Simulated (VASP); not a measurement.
# MgAuI3 (Pm-3m) in VASP: a series of runs

Runs on MgAuI3. Level: PBE. Tasks: relaxation of cell and atoms, single point.

Everything below comes from runs of VASP 6.6.1. Logs are shortened: lines on timing, memory, paths and dates and some standing lists are left out, and cuts for length are marked.

## (1) The cell of the first run

Symmetry: Pm-3m, No. 221, cubic system. The conventional cell has a = 5.304 Å, b = 5.304 Å, c = 5.304 Å, α = 90.00°, β = 90.00°, γ = 90.00°. Mg (site symmetry m-3m) has 12 I at 3.75 Å and 8 Au at 4.59 Å within 4.9 Å. Within 3.5 Å of Au (site symmetry m-3m) lie 6 I at 2.65 Å. Within 3.5 Å of I (site symmetry 4/mmm) lie 2 Au at 2.65 Å.

## (2) Relaxation of cell and atoms, PBE

INCAR

```
ALGO = Normal
EDIFF = 1E-6
EDIFFG = -0.04
ENCUT = 600
GGA = PE
IBRION = 2
ISIF = 3
ISMEAR = 0
LASPH = True
LCHARG = False
LREAL = False
LWAVE = False
NELM = 100
NSW = 90
PREC = Accurate
SIGMA = 0.1
```

KPOINTS

```
k-points
0
Gamma
  4 4 4
```

POSCAR

```
MgAuI3
1.0
    5.3037276200      0.0000000000      0.0000000000
    0.0000000000      5.3037276200      0.0000000000
    0.0000000000      0.0000000000      5.3037276200
Mg Au I
1 1 3
Direct
    0.5000000000      0.5000000000      0.5000000000
    0.0000000000      0.0000000000      0.0000000000
    0.5000000000      0.0000000000      0.0000000000
    0.0000000000      0.5000000000      0.0000000000
    0.0000000000      0.0000000000      0.5000000000
```

Potentials or basis: VASP PAW PBE potentials, release 64 (Mg, Au, I).

Launch:

```bash
> cat potpaw_PBE.64/Mg/POTCAR potpaw_PBE.64/Au/POTCAR potpaw_PBE.64/I/POTCAR > POTCAR
> mpirun -np 1 vasp_std > vasp.out
```

OUTCAR:

```text
EDIFF = 1E-6
   EDIFFG = -0.04
   ENCUT = 600
   GGA = PE
   IBRION = 2
   ISIF = 3
   ISMEAR = 0
   LASPH = True
   LREAL = False
   NELM = 100
   NSW = 90
   PREC = Accurate

 ion  position               nearest neighbor table
   1  0.500  0.500  0.500-
   2  0.000  0.000  0.000-   3 2.65   4 2.65   5 2.65   5 2.65   4 2.65   3 2.65
   3  0.500  0.000  0.000-   2 2.65   2 2.65
   4  0.000  0.500  0.000-   2 2.65   2 2.65
   5  0.000  0.000  0.500-   2 2.65   2 2.65

  LATTYP: Found a simple cubic cell.
 ALAT       =     5.3037276200

  Lattice vectors:

 A1 = (   5.3037276200,   0.0000000000,   0.0000000000)
 A2 = (   0.0000000000,   5.3037276200,   0.0000000000)
 A3 = (   0.0000000000,   0.0000000000,   5.3037276200)

Analysis of symmetry for initial positions (statically):
=====================================================================
 Subroutine PRICEL returns:
 Original cell was already a primitive cell.

 Routine SETGRP: Setting up the symmetry group for a
 simple cubic supercell.

 Subroutine GETGRP returns: Found 48 space group operations
 (whereof 48 operations were pure point group operations)
 out of a pool of 48 trial point group operations.

The static configuration has the point symmetry O_h .

Analysis of symmetry for dynamics (positions and initial velocities):
=====================================================================
 Subroutine PRICEL returns:
 Original cell was already a primitive cell.

 Routine SETGRP: Setting up the symmetry group for a
 simple cubic supercell.

 Subroutine GETGRP returns: Found 48 space group operations
 (whereof 48 operations were pure point group operations)
 out of a pool of 48 trial point group operations.

The dynamic configuration has the point symmetry O_h .

 Subroutine INISYM returns: Found 48 space group operations
 (whereof 48 operations are pure point group operations),
 and found     1 'primitive' translations

----------------------------------------------------------------------------------------

                                     Primitive cell

  volume of cell :     149.1913

  direct lattice vectors                    reciprocal lattice vectors
     5.303727620  0.000000000  0.000000000     0.188546636  0.000000000  0.000000000
     0.000000000  5.303727620  0.000000000     0.000000000  0.188546636  0.000000000
     0.000000000  0.000000000  5.303727620     0.000000000  0.000000000  0.188546636

  length of vectors
     5.303727620  5.303727620  5.303727620     0.188546636  0.188546636  0.188546636

  position of ions in fractional coordinates (direct lattice)
     0.500000000  0.500000000  0.500000000
     0.000000000  0.000000000  0.000000000
     0.500000000  0.000000000  0.000000000
     0.000000000  0.500000000  0.000000000
     0.000000000  0.000000000  0.500000000

  ion indices of the primitive-cell ions
   primitive index   ion index
                 1           1
                 2           2
                 3           3
                 4           4
                 5           5

----------------------------------------------------------------------------------------

 KPOINTS: k-points

Automatic generation of k-mesh.
 Grid dimensions read from file:
 generate k-points for:    4    4    4

 Generating k-lattice:

  Cartesian coordinates                     Fractional coordinates (reciprocal lattice)
     0.047136659  0.000000000  0.000000000     0.250000000  0.000000000  0.000000000
     0.000000000  0.047136659  0.000000000     0.000000000  0.250000000  0.000000000
     0.000000000  0.000000000  0.047136659     0.000000000  0.000000000  0.250000000

  Length of vectors
     0.047136659  0.047136659  0.047136659

  Shift w.r.t. Gamma in fractional coordinates (k-lattice)
     0.000000000  0.000000000  0.000000000

 Subroutine IBZKPT returns following result:
 ===========================================

 Found     10 irreducible k-points:

 Following reciprocal coordinates:
            Coordinates               Weight
  0.000000  0.000000  0.000000      1.000000
  0.250000  0.000000  0.000000      6.000000
  0.500000  0.000000  0.000000      3.000000
  0.250000  0.250000  0.000000     12.000000
  0.500000  0.250000  0.000000     12.000000
  0.500000  0.500000  0.000000      3.000000
  0.250000  0.250000  0.250000      8.000000
  0.500000  0.250000  0.250000     12.000000
  0.500000  0.500000  0.250000      6.000000
  0.500000  0.500000  0.500000      1.000000
   k-points           NKPTS =     10   k-points in BZ     NKDIM =     10   number of bands    NBANDS=     21
   number of dos      NEDOS =    301   number of ions     NIONS =      5
   total plane-waves  NPLWV =  74088
   dimension x,y,z NGX =    42 NGY =   42 NGZ =   42
   dimension x,y,z NGXF=    84 NGYF=   84 NGZF=   84
   ions per type =               1   1   3
   NGX,Y,Z   is equivalent  to a cutoff of  13.16, 13.16, 13.16 a.u.
   NGXF,Y,Z  is equivalent  to a cutoff of  26.33, 26.33, 26.33 a.u.
 SYSTEM =  unknown system
   PREC   = accura    normal or accurate (medium, high low for compatibility)
   ISTART =      0    job   : 0-new  1-cont  2-samecut
   ICHARG =      2    charge: 1-file 2-atom 10-const
   ISPIN  =      1    spin polarized calculation?
   LNONCOLLINEAR =      F non collinear calculations
   LSORBIT =      F    spin-orbit coupling
   LASPH  =      T    aspherical Exc in radial PAW
   ENCUT  =  600.0 eV  44.10 Ry    6.64 a.u.  10.59 10.59 10.59*2*pi/ulx,y,z
   NELM   =    100;   NELMIN=  2; NELMDL= -5     # of ELM steps
   EDIFF  = 0.1E-05   stopping-criterion for ELM
   LREAL  =      F    real-space projection
   EDIFFG = -.4E-01   stopping-criterion for IOM
   NSW    =     90    number of steps for IOM
   IBRION =      2    ionic relax: 0-MD 1-quasi-New 2-CG
   NFREE  =      1    steps in history (QN), initial steepest desc. (CG)
   ISIF   =      3    stress and relaxation
   ISYM   =      2    0-nonsym 1-usesym 2-fastsym
   POTIM  = 0.5000    time-step for ionic-motion
   TEBEG  =    0.0;   TEEND  =   0.0 temperature during run
   PSTRESS=    0.0 pullay stress
   NELECT =      34.0000    total number of electrons
   NUPDOWN=      -1.0000    fix difference up-down
   EMIN   =  10.00;   EMAX   =-10.00  energy-range for DOS
   EFERMI =   0.00;   METHOD = LEGACY
   ISMEAR =     0;   SIGMA  =   0.10  broadening in eV -4-tet -1-fermi 0-gaus
   EFERMI_NEDOS =   21; number of points for ismear=-14 and -15
   IALGO  =     38    algorithm
   IMIX   =      4    mixing-type and parameters
     AMIX     =   0.40;   BMIX     =  1.00
     AMIX_MAG =   1.60;   BMIX_MAG =  1.00
  volume/ion in A,a.u.               =      29.84       201.36
  Fermi-wavevector in a.u.,A,eV,Ry     =   0.999969  1.889668 13.604986  0.999938
  Thomas-Fermi vector in A             =   2.132295
   LORBIT       =      0    0 simple, 1 ext, 2 COOP (PROOUT), +10 PAW based schemes
   GGA     = PE    functional components
   LHFCALC =     F    Hartree Fock is set to
   AEXX    =    0.0000 exact exchange contribution
   IVDW    =     0    specifies the selected vdW correction
   LEPSILON=     F    determine dielectric tensor
   LRPA    =     F    only Hartree local field effects (RPA)
 conjugate gradient relaxation of ions
 non-spin polarized calculation
 Gauss-broadening in eV      SIGMA  =   0.10
  energy-cutoff  :      600.00
  volume of cell :      149.19
 maximum number of plane-waves:      4995
   NGX = 21   NGY = 21   NGZ = 21

--------------------------------------- Ionic step        1  -------------------------------------------

 number of electron      34.0000009 magnetization

 Free energy of the ion-electron system (eV)
  ---------------------------------------------------
  ext. energy  EPLUGINS =         0.00000000
  ---------------------------------------------------
  free energy    TOTEN  =        -8.15786805 eV

  energy without entropy =       -8.13354562  energy(sigma->0) =       -8.14570684

------------------------ aborting loop because EDIFF is reached ----------------------------------------

  FORCE on cell =-STRESS in cart. coord.  units (eV):
  Direction    XX          YY          ZZ          XY          YZ          ZX
  --------------------------------------------------------------------------------------
  -------------------------------------------------------------------------------------
  Total        9.8072226      9.8072226      9.8072226     -0.0000000     -0.0000000      0.0000000
  in kB      105.3205163    105.3205163    105.3205163     -0.0000000     -0.0000000      0.0000000
  external PRESSURE =     105.3205163 kB  Pullay stress =       0.0000000 kB

 VOLUME and BASIS-vectors are now :
 -----------------------------------------------------------------------------
  energy-cutoff  :      600.00
  volume of cell :      149.19
      direct lattice vectors                 reciprocal lattice vectors
     5.303727620  0.000000000  0.000000000     0.188546636  0.000000000  0.000000000
     0.000000000  5.303727620  0.000000000     0.000000000  0.188546636  0.000000000
     0.000000000  0.000000000  5.303727620     0.000000000  0.000000000  0.188546636
[... 40 lines left out ...]
 POSITION                                       TOTAL-FORCE (eV/Angst)
 -----------------------------------------------------------------------------------
      2.90280      2.90280      2.90280        -0.000000     -0.000000     -0.000000
      0.00000      0.00000      0.00000        -0.000000     -0.000000      0.000000
      2.90280     -0.00000      0.00000        -0.000000     -0.000000      0.000000
     -0.00000      2.90280      0.00000         0.000000      0.000000      0.000000
     -0.00000     -0.00000      2.90280        -0.000000     -0.000000      0.000000
 -----------------------------------------------------------------------------------
    total drift:                               -0.000000      0.000000     -0.000000

  FREE ENERGIE OF THE ION-ELECTRON SYSTEM (eV)
  ---------------------------------------------------
  free  energy   TOTEN  =        -9.0301007569 eV

  energy  without entropy=       -8.9951545309  energy(sigma->0) =       -9.01262764

--------------------------------------- Ionic step        3  -------------------------------------------

 number of electron      34.0000002 magnetization

 Free energy of the ion-electron system (eV)
  ---------------------------------------------------
  ext. energy  EPLUGINS =         0.00000000
  ---------------------------------------------------
  free energy    TOTEN  =        -9.08828653 eV

  energy without entropy =       -9.05551786  energy(sigma->0) =       -9.07190220

 E-fermi :   3.1134     XC(G=0):  -8.2482

 val. band max:        3.1045039267   @ k =   0.2500   0.2500   0.0000
 cond. band min:       3.1666094116   @ k =   0.5000   0.2500   0.2500
 fundamental gap:      0.0621054850
 Fermi energy:         3.1134148856

 k-point     1 :       0.0000    0.0000    0.0000
  band No.  band energies     occupation
      1      -9.9182      2.00000
      2      -9.0150      2.00000
      3      -9.0150      2.00000
      4      -0.7965      2.00000
      5      -0.7965      2.00000
      6      -0.7965      2.00000
[... 13 lines left out ...]
     20       7.6265      0.00000
     21       7.6265      0.00000
[... 236 lines left out ...]
 POSITION                                       TOTAL-FORCE (eV/Angst)
 -----------------------------------------------------------------------------------
      2.84128      2.84128      2.84128        -0.000000     -0.000000     -0.000000
      0.00000      0.00000      0.00000        -0.000000     -0.000000      0.000000
      2.84128     -0.00000      0.00000        -0.000000     -0.000000      0.000000
     -0.00000      2.84128      0.00000         0.000000      0.000000      0.000000
     -0.00000     -0.00000      2.84128        -0.000000     -0.000000      0.000000
 -----------------------------------------------------------------------------------
    total drift:                               -0.000000      0.000000     -0.000000

  FREE ENERGIE OF THE ION-ELECTRON SYSTEM (eV)
  ---------------------------------------------------
  free  energy   TOTEN  =        -9.0882865306 eV

  energy  without entropy=       -9.0555178629  energy(sigma->0) =       -9.07190220

 reached required accuracy - stopping structural energy minimisation
```

Run time: 55 s. Hardware: 1 thread of Intel Xeon 6975P-C (Granite Rapids), shared host; peak memory 0.29 GiB.

What came out:

| Quantity | Value |
| --- | --- |
| Free energy | -9.0883 eV |
| Relaxed volume | 36.70 Å³/atom |
| Relaxed cell | a = 5.683 Å, b = 5.683 Å, c = 5.683 Å, α = 90.00°, β = 90.00°, γ = 90.00° |
| Space group after relaxing (to 0.1 Å) | Pm-3m (No. 221) |
| Energy gained by relaxing | 186.1 meV/atom |
| Ionic steps | 3 |
| Pressure after relaxing | 0.1 GPa |
| Band gap on the k mesh | zero (bands 17 and 18 overlap by 2.52 eV) |

Step by step:
```csv
step,energy change (eV),largest force (eV/Å),pressure (GPa),volume (Å³)
1,0.0000,0.0000,10.53,149.19
2,-0.8722,0.0000,-1.52,195.68
3,-0.9304,0.0000,0.10,183.50
```

Final structure:
```
Mg Au I
1.0
     5.68256    0.00000    0.00000
     0.00000    5.68256    0.00000
     0.00000    0.00000    5.68256
Mg Au I
1 1 3
Direct
  0.50000 0.50000 0.50000
  0.00000 0.00000 0.00000
  0.50000 0.00000 0.00000
  0.00000 0.50000 0.00000
  0.00000 0.00000 0.50000
```

Caveat: the volume moved by over 15 % at a fixed basis, so the end points are rough; spin-orbit coupling is left out, which moves the levels of the heavy elements.

## (3) Single point, PBE

INCAR

```
PREC = Accurate
ENCUT = 520
EDIFF = 1E-6
ISMEAR = 0
SIGMA = 0.1
LREAL = F
LASPH = T
NELM = 100
ALGO = Normal
ISIF = 2
LWAVE = F
LCHARG = F
GGA = PE
NBANDS = 25
```

KPOINTS

```
regular mesh
0
Gamma
  4 4 4
```

POSCAR is that of step 2.

Potentials or basis: VASP PAW PBE potentials, release 64 (Mg, Au, I).

Launch:

```bash
> cat potpaw_PBE.64/Mg/POTCAR potpaw_PBE.64/Au/POTCAR potpaw_PBE.64/I/POTCAR > POTCAR
> mpirun -np 1 vasp_std > vasp.out
```

OUTCAR:

```text
PREC = Accurate
   ENCUT = 520
   EDIFF = 1E-6
   ISMEAR = 0
   LREAL = F
   LASPH = T
   NELM = 100
   ISIF = 2
   GGA = PE

 ion  position               nearest neighbor table
   1  0.500  0.500  0.500-
   2  0.000  0.000  0.000-   3 2.65   4 2.65   5 2.65   5 2.65   4 2.65   3 2.65
   3  0.500  0.000  0.000-   2 2.65   2 2.65
   4  0.000  0.500  0.000-   2 2.65   2 2.65
   5  0.000  0.000  0.500-   2 2.65   2 2.65
[... 466 lines left out ...]
  Direction    XX          YY          ZZ          XY          YZ          ZX
  --------------------------------------------------------------------------------------
  -------------------------------------------------------------------------------------
  Total        9.7966749      9.7966749      9.7966749     -0.0000000     -0.0000000     -0.0000000
  in kB      105.2072432    105.2072432    105.2072432     -0.0000000     -0.0000000     -0.0000000
  external PRESSURE =     105.2072432 kB  Pullay stress =       0.0000000 kB

 VOLUME and BASIS-vectors are now :
 -----------------------------------------------------------------------------
  energy-cutoff  :      520.00
  volume of cell :      149.19
      direct lattice vectors                 reciprocal lattice vectors
     5.303727620  0.000000000  0.000000000     0.188546636  0.000000000  0.000000000
     0.000000000  5.303727620  0.000000000     0.000000000  0.188546636  0.000000000
     0.000000000  0.000000000  5.303727620     0.000000000  0.000000000  0.188546636

 POSITION                                       TOTAL-FORCE (eV/Angst)
 -----------------------------------------------------------------------------------
      2.65186      2.65186      2.65186         0.000000      0.000000      0.000000
      0.00000      0.00000      0.00000         0.000000      0.000000      0.000000
      2.65186      0.00000      0.00000         0.000000      0.000000      0.000000
      0.00000      2.65186      0.00000         0.000000      0.000000      0.000000
      0.00000      0.00000      2.65186         0.000000      0.000000      0.000000
 -----------------------------------------------------------------------------------
    total drift:                               -0.000000      0.000000     -0.000000

  FREE ENERGIE OF THE ION-ELECTRON SYSTEM (eV)
  ---------------------------------------------------
  free  energy   TOTEN  =        -8.1576958696 eV

  energy  without entropy=       -8.1333737574  energy(sigma->0) =       -8.14553481
```

Wall time 15 s (1 thread of Intel Xeon 6975P-C (Granite Rapids), shared host); peak memory 0.26 GiB.

What came out:

| Item | Value |
| --- | --- |
| Free energy | -8.1577 eV |
| Pressure | 10.5 GPa |
| Band gap on the k mesh | zero (bands 17 and 18 overlap by 3.62 eV) |

Levels at points of the mesh, in eV from the Fermi level:
```
           k point  band 14  band 15  band 16  band 17  band 18  band 19  band 20  band 21
(0.00, 0.00, 0.00)    -2.09    -1.75    -1.61    -1.61    -1.61     0.14     4.04     4.04
(0.50, 0.00, 0.00)    -1.96    -1.96    -1.72    -1.72     0.79     2.14     3.90     3.90
(0.50, 0.50, 0.00)    -1.85    -1.85    -0.74     0.63     1.96     2.51     3.90     3.90
(0.50, 0.50, 0.50)    -0.70    -0.70    -0.70     2.01     2.01     4.28     4.28     4.28
```

Caveat: the cell stands under pressure; spin-orbit coupling is left out, which moves the levels of the heavy elements.

The gap in the log of VASP goes by the Fermi energy; the results here count the filled bands.